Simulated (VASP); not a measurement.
# CrO2 (P-42_1m) in VASP: single point with PBEsol+D3(BJ)

Aim: the single point of CrO2 with PBEsol+D3(BJ).

Everything below comes from runs of VASP 6.6.1. Logs are shortened: lines on timing, memory, paths and dates and some standing lists are left out, and cuts for length are marked.

## 1. The cell of the first run

The structure is tetragonal, space group P-42_1m (No. 113). The conventional cell has a = 4.471 Å, b = 4.471 Å, c = 2.995 Å, α = 90.00°, β = 90.00°, γ = 90.00°. Cr (site symmetry 2mm) has 6 O at 1.89 to 1.99 Å within 2.5 Å. O (site symmetry m) has 3 Cr at 1.89 to 1.99 Å and 1 O at 2.55 Å within 2.6 Å.

## 2. Single point, PBEsol+D3(BJ), collinear spin, antiferromagnetic start

Contents of INCAR:

```
PREC = Accurate ; ENCUT = 520
EDIFF = 1E-7 ; ISMEAR = 0
SIGMA = 0.1 ; LREAL = False
LASPH = True ; NELM = 150
ALGO = Normal ; ISIF = 2
LWAVE = False ; LCHARG = True
ISPIN = 2 ; MAGMOM = 2.1 -2.1 0 0 0 0
LORBIT = 11 ; LMAXMIX = 4
GGA = PS ; IVDW = 12
LELF = True ; LVHAR = True
NBANDS = 37
```

Contents of KPOINTS:

```
Automatic mesh
0
Gamma
  5 5 8
```

Contents of POSCAR:

```
CrO2
1.0
    4.4713400000      0.0000000000      0.0000000000
    0.0000000000      4.4713400000      0.0000000000
    0.0000000000      0.0000000000      2.9951800000
Cr O
2 4
Direct
    0.0000000000      0.5000000000      0.2384500000
    0.5000000000      0.0000000000      0.7615500000
    0.7017100000      0.2017100000      0.2536200000
    0.2982900000      0.7982900000      0.2536200000
    0.2017100000      0.2982900000      0.7463800000
    0.7982900000      0.7017100000      0.7463800000
```

Potentials or basis: VASP PAW PBE potentials, release 64 (Cr_pv, O).

On the command line:

```
> cat potpaw_PBE.64/Cr_pv/POTCAR potpaw_PBE.64/O/POTCAR > POTCAR
> mpirun -np 1 vasp_std > vasp.out
```

OUTCAR:

```text
PREC = Accurate
   ENCUT = 520
   EDIFF = 1E-7
   ISMEAR = 0
   LREAL = False
   LASPH = True
   NELM = 150
   ISIF = 2
   ISPIN = 2
   LORBIT = 11
   GGA = PS
   IVDW = 12
 IVDW          = 12

 ion  position               nearest neighbor table
   1  0.000  0.500  0.238-   3 1.89   4 1.89   5 1.95   6 1.95   5 1.99   6 1.99
   2  0.500  0.000  0.762-   5 1.89   6 1.89   3 1.95   4 1.95   3 1.99   4 1.99
   3  0.702  0.202  0.254-   1 1.89   2 1.95   2 1.99
   4  0.298  0.798  0.254-   1 1.89   2 1.95   2 1.99
   5  0.202  0.298  0.746-   2 1.89   1 1.95   1 1.99
   6  0.798  0.702  0.746-   2 1.89   1 1.95   1 1.99

  LATTYP: Found a simple tetragonal cell.
 ALAT       =     4.4713400000
 C/A-ratio  =     0.6698618311

  Lattice vectors:

 A1 = (   4.4713400000,   0.0000000000,   0.0000000000)
 A2 = (   0.0000000000,   4.4713400000,   0.0000000000)
 A3 = (   0.0000000000,   0.0000000000,   2.9951800000)

Analysis of symmetry for initial positions (statically):
=====================================================================
 Subroutine PRICEL returns:
 Original cell was already a primitive cell.

 Routine SETGRP: Setting up the symmetry group for a
 simple tetragonal supercell.

 Subroutine GETGRP returns: Found  8 space group operations
 (whereof  4 operations were pure point group operations)
 out of a pool of 16 trial point group operations.

The static configuration has the point symmetry S_4 .
 The point group associated with its full space group is D_2d.

Analysis of symmetry for dynamics (positions and initial velocities):
=====================================================================
 Subroutine PRICEL returns:
 Original cell was already a primitive cell.

 Routine SETGRP: Setting up the symmetry group for a
 simple tetragonal supercell.

 Subroutine GETGRP returns: Found  8 space group operations
 (whereof  4 operations were pure point group operations)
 out of a pool of 16 trial point group operations.

The dynamic configuration has the point symmetry S_4 .
 The point group associated with its full space group is D_2d.

Analysis of structural, dynamic, and magnetic symmetry:
=====================================================================
 Subroutine PRICEL returns:
 Original cell was already a primitive cell.

 Routine SETGRP: Setting up the symmetry group for a
 simple tetragonal supercell.

 Subroutine GETGRP returns: Found  8 space group operations
 (whereof  4 operations were pure point group operations)
 out of a pool of 16 trial point group operations.

The overall configuration has the point symmetry S_4 .
 The point group associated with its full space group is D_2d.

 Subroutine INISYM returns: Found  8 space group operations
 (whereof  4 operations are pure point group operations),
 and found     1 'primitive' translations

----------------------------------------------------------------------------------------

                                     Primitive cell

  volume of cell :      59.8823

  direct lattice vectors                    reciprocal lattice vectors
     4.471340000  0.000000000  0.000000000     0.223646603  0.000000000  0.000000000
     0.000000000  4.471340000  0.000000000     0.000000000  0.223646603  0.000000000
     0.000000000  0.000000000  2.995180000     0.000000000  0.000000000  0.333869751

  length of vectors
     4.471340000  4.471340000  2.995180000     0.223646603  0.223646603  0.333869751

  position of ions in fractional coordinates (direct lattice)
     0.000000000  0.500000000  0.238450000
     0.500000000  0.000000000  0.761550000
     0.701710000  0.201710000  0.253620000
     0.298290000  0.798290000  0.253620000
     0.201710000  0.298290000  0.746380000
     0.798290000  0.701710000  0.746380000

  ion indices of the primitive-cell ions
   primitive index   ion index
                 1           1
                 2           2
                 3           3
                 4           4
                 5           5
                 6           6
[... 33 lines left out ...]
  0.400000  0.200000  0.000000      8.000000
  0.400000  0.400000  0.000000      4.000000
[... 16 lines left out ...]
  0.400000  0.200000  0.375000     16.000000
  0.400000  0.400000  0.375000      8.000000
 [... further k-points ...]
   k-points           NKPTS =     30   k-points in BZ     NKDIM =     30   number of bands    NBANDS=     37
   number of dos      NEDOS =    301   number of ions     NIONS =      6
   total plane-waves  NPLWV =  31104
   dimension x,y,z NGX =    36 NGY =   36 NGZ =   24
   dimension x,y,z NGXF=    72 NGYF=   72 NGZF=   48
   ions per type =               2   4
   NGX,Y,Z   is equivalent  to a cutoff of  13.38, 13.38, 13.32 a.u.
   NGXF,Y,Z  is equivalent  to a cutoff of  26.77, 26.77, 26.64 a.u.
 SYSTEM =  unknown system
   PREC   = accura    normal or accurate (medium, high low for compatibility)
   ISTART =      0    job   : 0-new  1-cont  2-samecut
   ICHARG =      2    charge: 1-file 2-atom 10-const
   ISPIN  =      2    spin polarized calculation?
   LNONCOLLINEAR =      F non collinear calculations
   LSORBIT =      F    spin-orbit coupling
   LASPH  =      T    aspherical Exc in radial PAW
   ENCUT  =  520.0 eV  38.22 Ry    6.18 a.u.   8.31  8.31  5.57*2*pi/ulx,y,z
   NELM   =    150;   NELMIN=  2; NELMDL= -5     # of ELM steps
   EDIFF  = 0.1E-06   stopping-criterion for ELM
   LREAL  =      F    real-space projection
   EDIFFG = 0.1E-05   stopping-criterion for IOM
   NSW    =      0    number of steps for IOM
   IBRION =     -1    ionic relax: 0-MD 1-quasi-New 2-CG
   NFREE  =      0    steps in history (QN), initial steepest desc. (CG)
   ISIF   =      2    stress and relaxation
   ISYM   =      2    0-nonsym 1-usesym 2-fastsym
   POTIM  = 0.5000    time-step for ionic-motion
   TEBEG  =    0.0;   TEEND  =   0.0 temperature during run
   PSTRESS=    0.0 pullay stress
   NELECT =      48.0000    total number of electrons
   NUPDOWN=      -1.0000    fix difference up-down
   EMIN   =  10.00;   EMAX   =-10.00  energy-range for DOS
   EFERMI =   0.00;   METHOD = LEGACY
   ISMEAR =     0;   SIGMA  =   0.10  broadening in eV -4-tet -1-fermi 0-gaus
   EFERMI_NEDOS =   21; number of points for ismear=-14 and -15
   IALGO  =     38    algorithm
   IMIX   =      4    mixing-type and parameters
     AMIX     =   0.40;   BMIX     =  1.00
     AMIX_MAG =   1.60;   BMIX_MAG =  1.00
  volume/ion in A,a.u.               =       9.98        67.35
  Fermi-wavevector in a.u.,A,eV,Ry     =   1.520743  2.873787 31.465637  2.312659
  Thomas-Fermi vector in A             =   2.629552
   LORBIT       =     11    0 simple, 1 ext, 2 COOP (PROOUT), +10 PAW based schemes
   GGA     = PS    functional components
   LHFCALC =     F    Hartree Fock is set to
   AEXX    =    0.0000 exact exchange contribution
   IVDW    =    12    specifies the selected vdW correction
   LEPSILON=     F    determine dielectric tensor
   LRPA    =     F    only Hartree local field effects (RPA)
 spin polarized calculation
 Gauss-broadening in eV      SIGMA  =   0.10
  energy-cutoff  :      520.00
  volume of cell :       59.88
 maximum number of plane-waves:      1626
 NGX is ok and might be reduce to    36

 number of electron      48.0000025 magnetization      -0.0000000

 number of electron      48.0000025 magnetization       0.0000000

 Free energy of the ion-electron system (eV)
  ---------------------------------------------------
  ext. energy  EPLUGINS =         0.00000000
  ---------------------------------------------------
  free energy    TOTEN  =       -52.39476808 eV

  energy without entropy =      -52.37383646  energy(sigma->0) =      -52.38430227

 E-fermi :   4.8160     XC(G=0): -11.9422

 val. band max:        4.8135878551   @ k =   0.4000   0.2000   0.3750
 cond. band min:       4.8264998760   @ k =   0.4000   0.2000   0.5000
 fundamental gap:      0.0129120209
 Fermi energy:         4.8159540565

 spin component 1

 k-point     1 :       0.0000    0.0000    0.0000
  band No.  band energies     occupation
      1     -39.6321      1.00000
      2     -39.5474      1.00000
      3     -39.5077      1.00000
      4     -38.0074      1.00000
      5     -37.6343      1.00000
      6     -37.3591      1.00000
[... 925 lines left out ...]
     35      15.9851      0.00000
     36      16.4283      0.00000

 [... further k-points ...]

 spin component 2

 k-point     1 :       0.0000    0.0000    0.0000
  band No.  band energies     occupation
      1     -39.6321      1.00000
      2     -39.5474      1.00000
      3     -39.5077      1.00000
      4     -38.0074      1.00000
      5     -37.6343      1.00000
      6     -37.3591      1.00000
[... 925 lines left out ...]
     35      16.0260      0.00000
     36      16.3609      0.00000

 [... further k-points ...]

 [bands above 36 left out]

------------------------ aborting loop because EDIFF is reached ----------------------------------------

 Edisp (eV)   -0.85233

 E8    (eV) :    -0.4967

  FORCE on cell =-STRESS in cart. coord.  units (eV):
  Direction    XX          YY          ZZ          XY          YZ          ZX
  --------------------------------------------------------------------------------------
  -------------------------------------------------------------------------------------
  Total      -6.23680    -6.23680    -9.68114     0.00000    -0.00000     0.00000
  in kB    -166.86847  -166.86847  -259.02321     0.00000    -0.00000     0.00000
  external pressure =     -197.59 kB  Pullay stress =        0.00 kB

 VOLUME and BASIS-vectors are now :
 -----------------------------------------------------------------------------
  energy-cutoff  :      520.00
  volume of cell :       59.88
      direct lattice vectors                 reciprocal lattice vectors
     4.471340000  0.000000000  0.000000000     0.223646603  0.000000000  0.000000000
     0.000000000  4.471340000  0.000000000     0.000000000  0.223646603  0.000000000
     0.000000000  0.000000000  2.995180000     0.000000000  0.000000000  0.333869751

 POSITION                                       TOTAL-FORCE (eV/Angst)
 -----------------------------------------------------------------------------------
      0.00000      2.23567      0.71420        -0.000000      0.000000      0.171402
      2.23567      0.00000      2.28098         0.000000      0.000000     -0.171402
      3.13758      0.90191      0.75964        -0.498582     -0.498582     -0.074617
      1.33376      3.56943      0.75964         0.498582      0.498582     -0.074617
      0.90191      1.33376      2.23554        -0.498582      0.498582      0.074617
      3.56943      3.13758      2.23554         0.498582     -0.498582      0.074617
 -----------------------------------------------------------------------------------
    total drift:                               -0.000000     -0.000000     -0.000000

  FREE ENERGIE OF THE ION-ELECTRON SYSTEM (eV)
  ---------------------------------------------------
  free  energy   TOTEN  =       -53.2470933428 eV

  energy  without entropy=      -53.2261617245  energy(sigma->0) =      -53.23662753

 total charge

# of ion       s       p       d       tot
------------------------------------------
    1        0.339   6.422   3.985  10.747
    2        0.339   6.422   3.985  10.747
    3        1.565   3.410   0.000   4.974
    4        1.565   3.410   0.000   4.974
    5        1.565   3.410   0.000   4.974
    6        1.565   3.410   0.000   4.974
--------------------------------------------------
tot          6.937  26.483   7.971  41.390

 magnetization (x)

# of ion       s       p       d       tot
------------------------------------------
    1        0.012   0.014   1.775   1.801
    2       -0.012  -0.014  -1.775  -1.801
    3        0.000   0.013   0.000   0.013
    4        0.000   0.013   0.000   0.013
    5       -0.000  -0.013   0.000  -0.013
    6       -0.000  -0.013   0.000  -0.013
--------------------------------------------------
tot          0.000   0.000   0.000   0.000
```

It took 70 s on 1 thread of Intel Xeon 6975P-C (Granite Rapids), shared host; peak memory 0.25 GiB.

Results:

```
Free energy                                           : -53.2471 eV
Pressure                                              : -19.8 GPa
Largest force                                         : 0.709 eV/Å
Band gap on the k mesh                                : zero (filled and empty bands overlap)
Net moment                                            : 0.00 μB per cell
Site moments                                          : Cr +1.80, -1.80; O +0.01, -0.01 (each value once) μB
Valence electrons inside the program's atomic spheres : Cr 10.75; O 4.97
Dispersion energy per atom                            : -0.142 eV
```

Forces in eV/Å, atoms in the order of the input:
```
Cr   0.000  0.000  0.171
Cr   0.000  0.000 -0.171
O   -0.499 -0.499 -0.075
O    0.499  0.499 -0.075
O   -0.499  0.499  0.075
O    0.499 -0.499  0.075
```

Stress tensor (GPa, compression positive):
```
-16.69   0.00   0.00
  0.00 -16.69   0.00
  0.00   0.00 -25.90
```

Caveat: the stress differs along the axes, from -26 to -17 GPa; the PAW data sets were made with another functional, which shifts forces and pressure a little; semilocal functionals often make such compounds metallic where correlation or magnetic order opens a gap, which also shifts bond lengths. With open d or f shells a metallic result of PBEsol can be an artefact of self-interaction; +U or a hybrid may open a gap.
